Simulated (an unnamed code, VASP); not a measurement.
# IrPdC6N6 in VASP and in the unnamed code

Contents of INCAR:

```
  PREC = Accurate
  ENCUT = 520
  EDIFF = 1E-6
  ISMEAR = 0
  SIGMA = 0.1
  LREAL = False
  LASPH = True
  NELM = 150
  ALGO = Normal
  ISIF = 2
  LWAVE = False
  LCHARG = False
  ISPIN = 2
  MAGMOM = 0 1 0 0 0 0 0 0 0 0 0 0 0 0
  LORBIT = 11
  LMAXMIX = 4
  GGA = PE
  NBANDS = 54
```

Contents of KPOINTS:

```
regular mesh
0
Gamma
  4 4 4
```

POSCAR

```
IrPdC6N6
1.0
    0.0000000000      5.1170000000      5.1170000000
    5.1170000000      0.0000000000      5.1170000000
    5.1170000000      5.1170000000      0.0000000000
Pd Ir C N
1 1 6 6
Direct
    0.5000000000      0.5000000000      0.5000000000
    0.0000000000      0.0000000000      0.0000000000
    0.8126832100      0.1873167900      0.1873167900
    0.1873167900      0.8126832100      0.1873167900
    0.1873167900      0.1873167900      0.8126832100
    0.1873167900      0.8126832100      0.8126832100
    0.8126832100      0.1873167900      0.8126832100
    0.8126832100      0.8126832100      0.1873167900
    0.6983584100      0.3016415900      0.3016415900
    0.3016415900      0.6983584100      0.3016415900
    0.3016415900      0.3016415900      0.6983584100
    0.3016415900      0.6983584100      0.6983584100
    0.6983584100      0.3016415900      0.6983584100
    0.6983584100      0.6983584100      0.3016415900
```

Input for the unnamed code:

```yaml
crystal:
  lattice:
    - [0.0, 5.117, 5.117]
    - [5.117, 0.0, 5.117]
    - [5.117, 5.117, 0.0]
  atoms:
    - { symbol: Pd, position: [0.5, 0.5, 0.5] }
    - { symbol: Ir, position: [0.0, 0.0, 0.0], spin: 1.0 }
    - { symbol: C, position: [0.81268321, 0.18731679, 0.18731679] }
    - { symbol: C, position: [0.18731679, 0.81268321, 0.18731679] }
    - { symbol: C, position: [0.18731679, 0.18731679, 0.81268321] }
    - { symbol: C, position: [0.18731679, 0.81268321, 0.81268321] }
    - { symbol: C, position: [0.81268321, 0.18731679, 0.81268321] }
    - { symbol: C, position: [0.81268321, 0.81268321, 0.18731679] }
    - { symbol: "N", position: [0.69835841, 0.30164159, 0.30164159] }
    - { symbol: "N", position: [0.30164159, 0.69835841, 0.30164159] }
    - { symbol: "N", position: [0.30164159, 0.30164159, 0.69835841] }
    - { symbol: "N", position: [0.30164159, 0.69835841, 0.69835841] }
    - { symbol: "N", position: [0.69835841, 0.30164159, 0.69835841] }
    - { symbol: "N", position: [0.69835841, 0.69835841, 0.30164159] }
basis:
  ecutwfc: 420
kpoints:
  mp_grid: { grid: [4, 4, 4] }
hamiltonian:
  xc: pbe
scf:
  occupations: { method: gaussian, width: 0.1 }
  lower_state_search: "off"
output:
  forces: true
  stress: true
  eigenvalues: true
  populations: true
magnetization:
  spin_polarized: true
```

Alike in both runs: task single point; functional PBE; k mesh 4 × 4 × 4; occupations gaussian, width 0.1 eV; collinear spin.

|  | VASP | unnamed code |
| --- | --- | --- |
| version | VASP 6.6.1 | unnamed code |
| potentials or method | VASP PAW PBE potentials, release 64 (Pd, Ir, C, N) | scalar-relativistic, plane waves, PAW |
| plane-wave cutoff (eV) | 520 | 420 |
| valence electrons in the cell | 73 | 89 |

|  | VASP | unnamed code | unnamed code less VASP |
| --- | --- | --- | --- |
| gap on the k mesh at the Fermi level (eV) | none | none | - |
| pressure (GPa) | 7.1 | 6.6 | -0.51 |
| rms of the force components (eV/Å) | 1.214 | 1.344 | +0.1301 |
| net moment per atom (μB) | 0.07 | 0.07 | 0.000 |
| size of the moment on the site where the two differ most (μB) | 0.60 | 0.58 | -0.026 |

Site moments also hang on the region over which each program counts them. Atom by atom the forces differ by 0.168 eV/Å (rms over components). A gap of «none» marks a metal or a gap that the smearing closes. VASP's potentials hold 73 valence electrons a cell and the unnamed code's 89, so a difference there can come from the potentials and not from the codes.

Spin-orbit coupling is off throughout. Noted on VASP's run: the standard files for N, O and F lose accuracy on very short bonds.

Cost of the runs:

|  | VASP | unnamed code |
| --- | --- | --- |
| wall time | not given | 54 s |
| run on | 1 core | 1 thread |
| processor | Intel Xeon Platinum 8259CL (Skylake/Cascade Lake) | Intel Xeon at 2.5 GHz (Skylake/Cascade Lake) |
| launch command | `mpirun -np 1 vasp_std > vasp.out` | `dft run input.yaml --threads 1 --pin off --max-ram 2560MiB --backend cpu --events-out ev --progress --plain --runs-dir out` |

Each time is that of a single run on a host shared with other jobs, which can slow it. A time includes anything else that the run computed. The unnamed code was a development build. These times show the scale of the cost.
